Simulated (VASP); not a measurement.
# Zr3S2: single point with r2SCAN

The system is Zr3S2.

```
Zr S
1.0
     2.89078    1.66900    3.49452
    -2.89078    1.66900    3.49452
     0.00000   -3.33799    3.49452
Zr S
3 2
Direct
  0.16194 0.83806 0.50000
  0.50000 0.16194 0.83806
  0.83806 0.50000 0.16194
  0.33513 0.33513 0.33513
  0.66487 0.66487 0.66487
```

* Program: VASP 6.6.1
* Task: single point
* Functional: r2SCAN
* Potentials or basis: VASP PAW PBE potentials, release 64 (Zr_sv, S)
* Cutoff: 520 eV
* k mesh: 12 × 12 × 12
* Occupations: gaussian, width 0.1 eV
* Spin: no spin polarisation
* Dipole correction: no
* Further INCAR settings: ALGO = Normal; EDIFF = 1e-06; NBANDS = 32

| Item | Value |
| --- | --- |
| Pressure | 0.0 GPa |
| Largest force | 0.009 eV/Å |
| Band gap on the k mesh | zero (bands 24 and 25 overlap by 0.27 eV) |

Forces in eV/Å, atoms in the order of the input:
```
Zr   0.006  0.000  0.000
Zr  -0.003  0.005  0.000
Zr  -0.003 -0.005  0.000
S    0.000  0.000  0.009
S    0.000  0.000 -0.009
```

Levels at points of the mesh, in eV from the Fermi level:
| k point | band 20 | band 21 | band 22 | band 23 | band 24 | band 25 | band 26 | band 27 | band 28 | band 29 |
| --- | --- | --- | --- | --- | --- | --- | --- | --- | --- | --- |
| (0.00, 0.00, 0.00) | -4.38 | -2.80 | -1.83 | 0.05 | 0.05 | 0.80 | 0.80 | 2.09 | 3.03 | 3.03 |
| (0.50, 0.00, 0.00) | -3.94 | -1.31 | -1.21 | -0.90 | -0.70 | -0.12 | 1.18 | 1.95 | 2.00 | 2.69 |
| (0.50, 0.50, 0.00) | -4.01 | -1.98 | -1.23 | -0.91 | -0.34 | -0.03 | 1.09 | 2.10 | 2.19 | 2.33 |
| (0.50, 0.50, 0.50) | -4.61 | -0.87 | -0.46 | -0.17 | -0.17 | 0.44 | 0.44 | 1.25 | 1.25 | 2.39 |

Wall time 36 min on 1 thread of Oxide Virtual Turin-like Processor (shared host), peak memory 0.53 GiB.

Caveat: the PAW data sets were made with another functional, which shifts forces and pressure a little.
